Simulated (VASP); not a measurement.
# NiN2 (Fm-3m) in VASP: further runs, part 3 of 3

VASP 6.6.1. Earlier steps stand in the parts before.

## (5) Single point, PBE

Contents of INCAR:

```
  ALGO = Normal
  EDIFF = 1E-6
  ENCUT = 600
  GGA = PE
  GGA_COMPAT = False
  ISIF = 2
  ISMEAR = 0
  LASPH = True
  LCHARG = False
  LREAL = False
  LWAVE = False
  NBANDS = 17
  NELM = 120
  PREC = Accurate
  SIGMA = 0.1
```

Contents of KPOINTS:

```
k-points
0
Gamma
  18 18 18
```

Contents of POSCAR:

```
NiN2
1.0
    0.0000000000      2.3299953372      2.3299953372
    2.3299953372      0.0000000000      2.3299953372
    2.3299953372      2.3299953372      0.0000000000
Ni N
1 2
Direct
    0.0000000000      0.0000000000      0.0000000000
    0.2500000000      0.2500000000      0.2500000000
    0.7500000000      0.7500000000      0.7500000000
```

Potentials or basis: VASP PAW PBE potentials, release 64 (Ni, N).

Launch:

```sh
> cat potpaw_PBE.64/Ni/POTCAR potpaw_PBE.64/N/POTCAR > POTCAR
> mpirun -np 1 vasp_std > vasp.out
```

OUTCAR:

```text
EDIFF = 1E-6
   ENCUT = 600
   GGA = PE
   ISIF = 2
   ISMEAR = 0
   LASPH = True
   LREAL = False
   NELM = 120
   PREC = Accurate

 ion  position               nearest neighbor table
   1  0.000  0.000  0.000-   2 2.02   3 2.02   3 2.02   3 2.02   3 2.02   2 2.02   2 2.02   2 2.02

   2  0.250  0.250  0.250-   1 2.02   1 2.02   1 2.02   1 2.02
   3  0.750  0.750  0.750-   1 2.02   1 2.02   1 2.02   1 2.02

  LATTYP: Found a face centered cubic cell.
 ALAT       =     4.6599906744

  Lattice vectors:

 A1 = (   0.0000000000,   2.3299953372,   2.3299953372)
 A2 = (   2.3299953372,   0.0000000000,   2.3299953372)
 A3 = (   2.3299953372,   2.3299953372,   0.0000000000)

Analysis of symmetry for initial positions (statically):
=====================================================================
 Subroutine PRICEL returns:
 Original cell was already a primitive cell.

 Routine SETGRP: Setting up the symmetry group for a
 face centered cubic supercell.

 Subroutine GETGRP returns: Found 48 space group operations
 (whereof 48 operations were pure point group operations)
 out of a pool of 48 trial point group operations.

The static configuration has the point symmetry O_h .

Analysis of symmetry for dynamics (positions and initial velocities):
=====================================================================
 Subroutine PRICEL returns:
 Original cell was already a primitive cell.

 Routine SETGRP: Setting up the symmetry group for a
 face centered cubic supercell.

 Subroutine GETGRP returns: Found 48 space group operations
 (whereof 48 operations were pure point group operations)
 out of a pool of 48 trial point group operations.

The dynamic configuration has the point symmetry O_h .

 Subroutine INISYM returns: Found 48 space group operations
 (whereof 48 operations are pure point group operations),
 and found     1 'primitive' translations

----------------------------------------------------------------------------------------

                                     Primitive cell

  volume of cell :      25.2985

  direct lattice vectors                    reciprocal lattice vectors
     0.000000000  2.329995337  2.329995337    -0.214592704  0.214592704  0.214592704
     2.329995337  0.000000000  2.329995337     0.214592704 -0.214592704  0.214592704
     2.329995337  2.329995337  0.000000000     0.214592704  0.214592704 -0.214592704

  length of vectors
     3.295111006  3.295111006  3.295111006     0.371685466  0.371685466  0.371685466

  position of ions in fractional coordinates (direct lattice)
     0.000000000  0.000000000  0.000000000
     0.250000000  0.250000000  0.250000000
     0.750000000  0.750000000  0.750000000

  ion indices of the primitive-cell ions
   primitive index   ion index
                 1           1
                 2           2
                 3           3

----------------------------------------------------------------------------------------

 KPOINTS: k-points

Automatic generation of k-mesh.
 Grid dimensions read from file:
 generate k-points for:   18   18   18

 Generating k-lattice:

  Cartesian coordinates                     Fractional coordinates (reciprocal lattice)
    -0.011921817  0.011921817  0.011921817     0.055555556  0.000000000  0.000000000
     0.011921817 -0.011921817  0.011921817     0.000000000  0.055555556  0.000000000
     0.011921817  0.011921817 -0.011921817     0.000000000  0.000000000  0.055555556

  Length of vectors
     0.020649193  0.020649193  0.020649193

  Shift w.r.t. Gamma in fractional coordinates (k-lattice)
     0.000000000  0.000000000  0.000000000

 Subroutine IBZKPT returns following result:
 ===========================================

 Found    195 irreducible k-points:

 Following reciprocal coordinates:
            Coordinates               Weight
  0.000000  0.000000  0.000000      1.000000
  0.055556  0.000000  0.000000      8.000000
  0.111111  0.000000  0.000000      8.000000
  0.166667  0.000000  0.000000      8.000000
  0.222222  0.000000  0.000000      8.000000
  0.277778  0.000000  0.000000      8.000000
[... 16 lines left out ...]
 -0.277778  0.055556  0.000000     24.000000
 -0.222222  0.055556  0.000000     24.000000
 [... further k-points ...]
   k-points           NKPTS =    195   k-points in BZ     NKDIM =    195   number of bands    NBANDS=     17
   number of dos      NEDOS =    301   number of ions     NIONS =      3
   total plane-waves  NPLWV =  21952
   dimension x,y,z NGX =    28 NGY =   28 NGZ =   28
   dimension x,y,z NGXF=    56 NGYF=   56 NGZF=   56
   ions per type =               1   2
   NGX,Y,Z   is equivalent  to a cutoff of  14.13, 14.13, 14.13 a.u.
   NGXF,Y,Z  is equivalent  to a cutoff of  28.25, 28.25, 28.25 a.u.
 SYSTEM =  unknown system
   PREC   = accura    normal or accurate (medium, high low for compatibility)
   ISTART =      0    job   : 0-new  1-cont  2-samecut
   ICHARG =      2    charge: 1-file 2-atom 10-const
   ISPIN  =      1    spin polarized calculation?
   LNONCOLLINEAR =      F non collinear calculations
   LSORBIT =      F    spin-orbit coupling
   LASPH  =      T    aspherical Exc in radial PAW
   ENCUT  =  600.0 eV  44.10 Ry    6.64 a.u.   6.58  6.58  6.58*2*pi/ulx,y,z
   NELM   =    120;   NELMIN=  2; NELMDL= -5     # of ELM steps
   EDIFF  = 0.1E-05   stopping-criterion for ELM
   LREAL  =      F    real-space projection
   EDIFFG = 0.1E-04   stopping-criterion for IOM
   NSW    =      0    number of steps for IOM
   IBRION =     -1    ionic relax: 0-MD 1-quasi-New 2-CG
   NFREE  =      0    steps in history (QN), initial steepest desc. (CG)
   ISIF   =      2    stress and relaxation
   ISYM   =      2    0-nonsym 1-usesym 2-fastsym
   POTIM  = 0.5000    time-step for ionic-motion
   TEBEG  =    0.0;   TEEND  =   0.0 temperature during run
   PSTRESS=    0.0 pullay stress
   NELECT =      20.0000    total number of electrons
   NUPDOWN=      -1.0000    fix difference up-down
   EMIN   =  10.00;   EMAX   =-10.00  energy-range for DOS
   EFERMI =   0.00;   METHOD = LEGACY
   ISMEAR =     0;   SIGMA  =   0.10  broadening in eV -4-tet -1-fermi 0-gaus
   EFERMI_NEDOS =   21; number of points for ismear=-14 and -15
   IALGO  =     38    algorithm
   IMIX   =      4    mixing-type and parameters
     AMIX     =   0.40;   BMIX     =  1.00
     AMIX_MAG =   1.60;   BMIX_MAG =  1.00
  volume/ion in A,a.u.               =       8.43        56.91
  Fermi-wavevector in a.u.,A,eV,Ry     =   1.513746  2.860566 31.176771  2.291428
  Thomas-Fermi vector in A             =   2.623496
   LORBIT       =      0    0 simple, 1 ext, 2 COOP (PROOUT), +10 PAW based schemes
   GGA     = PE    functional components
   LHFCALC =     F    Hartree Fock is set to
   AEXX    =    0.0000 exact exchange contribution
   IVDW    =     0    specifies the selected vdW correction
   LEPSILON=     F    determine dielectric tensor
   LRPA    =     F    only Hartree local field effects (RPA)
 non-spin polarized calculation
 Gauss-broadening in eV      SIGMA  =   0.10
  energy-cutoff  :      600.00
  volume of cell :       25.30
 maximum number of plane-waves:       872
   NGX = 13   NGY = 13   NGZ = 13

 number of electron      20.0000003 magnetization

 Free energy of the ion-electron system (eV)
  ---------------------------------------------------
  ext. energy  EPLUGINS =         0.00000000
  ---------------------------------------------------
  free energy    TOTEN  =       -17.94503972 eV

  energy without entropy =      -17.94066465  energy(sigma->0) =      -17.94285219

 E-fermi :   7.3013     XC(G=0): -12.6513

 val. band max:        7.2964341121   @ k =   0.1111   0.1111   0.0000
 cond. band min:       7.3041644556   @ k =   0.5000   0.1111   0.0000
 fundamental gap:      0.0077303434
 Fermi energy:         7.3013053661

 k-point     1 :       0.0000    0.0000    0.0000
  band No.  band energies     occupation
      1     -10.7333      2.00000
      2      -3.1251      2.00000
      3       0.9880      2.00000
      4       0.9880      2.00000
      5       0.9880      2.00000
      6       4.6488      2.00000
[... 9 lines left out ...]
     16      18.7010      0.00000
     17      18.7010      0.00000
[... 443 lines left out ...]
      1      -9.8615      2.00000
      2      -4.8478      2.00000
      3       1.2763      2.00000
      4       1.5049      2.00000
      5       3.0724      2.00000
      6       4.1451      2.00000
[... 9 lines left out ...]
     16      20.4699      0.00000
     17      21.1247      0.00000

 [... further k-points ...]

------------------------ aborting loop because EDIFF is reached ----------------------------------------

  FORCE on cell =-STRESS in cart. coord.  units (eV):
  Direction    XX          YY          ZZ          XY          YZ          ZX
  --------------------------------------------------------------------------------------
  -------------------------------------------------------------------------------------
  Total       -0.0032844     -0.0032844     -0.0032844      0.0000000     -0.0000000      0.0000000
  in kB       -0.2080013     -0.2080013     -0.2080013      0.0000000     -0.0000000      0.0000000
  external PRESSURE =      -0.2080013 kB  Pullay stress =       0.0000000 kB

 VOLUME and BASIS-vectors are now :
 -----------------------------------------------------------------------------
  energy-cutoff  :      600.00
  volume of cell :       25.30
      direct lattice vectors                 reciprocal lattice vectors
     0.000000000  2.329995337  2.329995337    -0.214592704  0.214592704  0.214592704
     2.329995337  0.000000000  2.329995337     0.214592704 -0.214592704  0.214592704
     2.329995337  2.329995337  0.000000000     0.214592704  0.214592704 -0.214592704

 POSITION                                       TOTAL-FORCE (eV/Angst)
 -----------------------------------------------------------------------------------
      0.00000      0.00000      0.00000        -0.000000     -0.000000      0.000000
      1.16500      1.16500      1.16500        -0.000000     -0.000000      0.000000
      3.49499      3.49499      3.49499         0.000000      0.000000     -0.000000
 -----------------------------------------------------------------------------------
    total drift:                               -0.000000     -0.000000      0.000000

  FREE ENERGIE OF THE ION-ELECTRON SYSTEM (eV)
  ---------------------------------------------------
  free  energy   TOTEN  =       -17.9450397212 eV

  energy  without entropy=      -17.9406646493  energy(sigma->0) =      -17.94285219
```

stdout:

```text
POSCAR found type information on POSCAR NiN
 POSCAR found :  2 types and       3 ions
 scaLAPACK will be used
 LDA part: xc-table for (Slater+PW92), standard interpolation
 POSCAR, INCAR and KPOINTS ok, starting setup
 FFT: planning ... GRIDC
 FFT: planning ... GRID_SOFT
 FFT: planning ... GRID
 WAVECAR not read
 entering main loop
```

It took 4.4 min on 1 thread of Intel Xeon 8259CL, shared host; peak memory 0.24 GiB.

Results:

* Free energy: -17.9450 eV
* Pressure: 0.0 GPa
* Band gap on the k mesh: zero (bands 10 and 11 overlap by 0.99 eV)

Caveat: the run has no spin polarisation. With open d or f shells a metallic result of PBE can be an artefact of self-interaction; +U or a hybrid may open a gap.

## (6) Relaxation of cell and atoms, PBE

Contents of INCAR:

```
SYSTEM = NiN2
PREC = Accurate ; ENCUT = 600
EDIFF = 1E-7 ; ISMEAR = 0
SIGMA = 0.1 ; LREAL = .False.
LASPH = .True. ; NELM = 120
ALGO = Normal ; ISIF = 3
LWAVE = .False. ; LCHARG = .False.
GGA = PE ; IBRION = 2
NSW = 100 ; EDIFFG = -0.01
GGA_COMPAT = .False. ; NELMIN = 4
```

Contents of KPOINTS:

```
regular mesh
0
Gamma
  18 18 18
  0 0 0
```

Contents of POSCAR:

```
NiN2
1.0
    0.0000000000      2.3286430234      2.3286430234
    2.3286430234      0.0000000000      2.3286430234
    2.3286430234      2.3286430234      0.0000000000
Ni N
1 2
Direct
    0.0000000000      0.0000000000      0.0000000000
    0.2500000000      0.2500000000      0.2500000000
    0.7500000000      0.7500000000      0.7500000000
```

Potentials or basis: VASP PAW PBE potentials, release 64 (Ni, N).

Launch:

```sh
> cat potpaw_PBE.64/Ni/POTCAR potpaw_PBE.64/N/POTCAR > POTCAR
> mpirun -np 1 vasp_std > vasp.out
```

Run time: 6.5 min. Hardware: 1 thread of Intel Xeon 8259CL, shared host; peak memory 0.23 GiB.

The run converged. Its results:

```
Free energy                           : -17.9449 eV
Relaxed volume                        : 8.43 Å³/atom
Relaxed cell                          : a = 3.295 Å, b = 3.295 Å, c = 3.295 Å, α = 60.00°, β = 60.00°, γ = 60.00°
Space group after relaxing (to 0.1 Å) : Fm-3m (No. 225)
Energy gained by relaxing             : 0.0 meV/atom
Ionic steps                           : 3
Pressure after relaxing               : 0.0 GPa
Band gap on the k mesh                : zero (bands 10 and 11 overlap by 0.99 eV)
```

Final structure:
```xyz
3
Lattice="0.0000 2.3299 2.3299 2.3299 0.0000 2.3299 2.3299 2.3299 0.0000" Properties=species:S:1:pos:R:3 pbc="T T T"
Ni    0.0000    0.0000    0.0000
N     1.1650    1.1650    1.1650
N     3.4949    3.4949    3.4949
```

Levels at points of the mesh, in eV from the Fermi level:
```tsv
k point	band 7	band 8	band 9	band 10	band 11	band 12	band 13	band 14
(0.00, 0.00, 0.00)	-2.65	0.44	0.44	0.44	1.41	1.41	1.41	10.32
(0.50, 0.00, 0.00)	-2.52	-2.35	-2.35	-2.22	-0.55	1.61	1.61	12.21
(0.50, 0.50, 0.00)	-3.42	-2.36	-2.05	-1.06	2.12	2.78	2.78	8.69
```

Caveat: the run has no spin polarisation. Spin polarisation is off, so any magnetic state and its effect on volume and gap are missing.

## (7) Single point, PBE

This run uses another cell than the first one: it holds 6 atoms, not 3.

Contents of INCAR:

```
SYSTEM = NiN2
PREC     = Accurate       ! precision mode
ENCUT    = 600            ! plane-wave cutoff, eV
EDIFF    = 1E-6           ! SCF threshold, eV
ISMEAR   = 0              ! smearing method
SIGMA    = 0.1            ! smearing width, eV
LREAL    = .False.        ! projectors in reciprocal space
LASPH    = .True.         ! aspherical terms in the spheres
NELM     = 120            ! most SCF steps
ALGO     = Normal         ! electronic algorithm
ISIF     = 2              ! what is computed and relaxed
LWAVE    = .False.        ! write WAVECAR
LCHARG   = .False.        ! write CHGCAR
GGA      = PE             ! functional
NBANDS   = 29             ! bands
GGA_COMPAT= .False.
```

Contents of KPOINTS:

```
regular mesh
0
Gamma
  12 12 12
  0 0 0
```

Contents of POSCAR:

```
NiN2
1.0
    0.0000000000     -2.3299953372     -2.3299953372
   -2.3299953372      0.0000000000     -2.3299953372
    2.3299953372      2.3299953372     -4.6599906744
Ni N
2 4
Direct
    1.0000000000      1.0000000000      0.0000000000
    0.5000000000      0.5000000000      0.5000000000
    0.6250000000      0.6250000000      0.1250000000
    0.1250000000      0.1250000000      0.6250000000
    0.8750000000      0.8750000000      0.3750000000
    0.3750000000      0.3750000000      0.8750000000
```

Potentials or basis: VASP PAW PBE potentials, release 64 (Ni, N).

Launch:

```sh
> cat potpaw_PBE.64/Ni/POTCAR potpaw_PBE.64/N/POTCAR > POTCAR
> mpirun -np 1 vasp_std > vasp.out
```

OUTCAR:

```text
SYSTEM = NiN2
   PREC = Accurate
   ENCUT = 600
   EDIFF = 1E-6
   ISMEAR = 0
   LREAL = .False.
   LASPH = .True.
   NELM = 120
   ISIF = 2
   GGA = PE

 ion  position               nearest neighbor table
   1  0.000  0.000  0.000-   3 2.02   3 2.02   3 2.02   4 2.02   5 2.02   6 2.02   6 2.02   6 2.02

   2  0.500  0.500  0.500-   4 2.02   4 2.02   3 2.02   4 2.02   5 2.02   6 2.02   5 2.02   5 2.02

   3  0.625  0.625  0.125-   1 2.02   2 2.02   1 2.02   1 2.02
   4  0.125  0.125  0.625-   1 2.02   2 2.02   2 2.02   2 2.02
[... 992 lines left out ...]
  -------------------------------------------------------------------------------------
  Total       -0.0281228     -0.0281228     -0.0281228      0.0001760     -0.0001760     -0.0001760
  in kB       -0.8905194     -0.8905194     -0.8905194      0.0055746     -0.0055746     -0.0055746
  external PRESSURE =      -0.8905194 kB  Pullay stress =       0.0000000 kB

 VOLUME and BASIS-vectors are now :
 -----------------------------------------------------------------------------
  energy-cutoff  :      600.00
  volume of cell :       50.60
      direct lattice vectors                 reciprocal lattice vectors
     0.000000000 -2.329995337 -2.329995337     0.107296352 -0.321889056 -0.107296352
    -2.329995337  0.000000000 -2.329995337    -0.321889056  0.107296352 -0.107296352
     2.329995337  2.329995337 -4.659990674     0.107296352  0.107296352 -0.107296352

 POSITION                                       TOTAL-FORCE (eV/Angst)
 -----------------------------------------------------------------------------------
      0.00000      0.00000      0.00000         0.000000      0.000000      0.000000
      0.00000      0.00000     -4.65999        -0.000000     -0.000000      0.000000
     -1.16500     -1.16500     -3.49499        -0.003035     -0.003035      0.003035
      1.16500      1.16500     -3.49499        -0.003035     -0.003035      0.003035
     -1.16500     -1.16500     -5.82499         0.003035      0.003035     -0.003035
      1.16500      1.16500     -5.82499         0.003035      0.003035     -0.003035
 -----------------------------------------------------------------------------------
    total drift:                                0.000000     -0.000000     -0.000000

  FREE ENERGIE OF THE ION-ELECTRON SYSTEM (eV)
  ---------------------------------------------------
  free  energy   TOTEN  =       -35.8895775719 eV

  energy  without entropy=      -35.8800328051  energy(sigma->0) =      -35.88480519
```

It took 13 min on 1 thread of Intel Xeon 8259CL, shared host; peak memory 0.39 GiB.

What came out:

```
Free energy            : -35.8896 eV
Pressure               : -0.1 GPa
Band gap on the k mesh : zero (bands 20 and 21 overlap by 0.99 eV)
```

Caveat: the run has no spin polarisation. Spin polarisation is off, so any magnetic state and its effect on volume and gap are missing.

## (8) Overview

```csv
task,cell,k mesh,gap on the mesh (eV),pressure (GPa),relaxed volume (Å³/atom)
single point,"a = 3.293 Å, angles 60.0°, 3 atoms, atomic positions A",6 × 6 × 6,none,-0.1,-
relaxation of cell and atoms,"relaxed from a = 3.207 Å, angles 60.0°, 3 atoms, atomic positions A",6 × 6 × 6,none,-0.3,8.43
single point,"a = 3.295 Å, angles 60.0°, 3 atoms, atomic positions A",18 × 18 × 18,none,0.0,-
relaxation of cell and atoms,"relaxed from a = 3.293 Å, angles 60.0°, 3 atoms, atomic positions A",18 × 18 × 18,none,0.0,8.43
single point,"a = 3.295, b = 3.295, c = 5.707 Å, angles 73.2, 73.2, 60.0°, 6 atoms, atomic positions B",12 × 12 × 12,none,-0.1,-
```

Alike in all rows: level PBE; potentials or basis VASP PAW PBE potentials, release 64 (Ni, N); no spin polarisation; cutoff (eV) 600; smearing gaussian 0.1 eV.

Caveats: some runs use coarse meshes; the run has no spin polarisation.

Total energies depend on the potentials used, so only differences within one code and one set of settings carry meaning.

The gap in the log of VASP goes by the Fermi energy; the results here count the filled bands.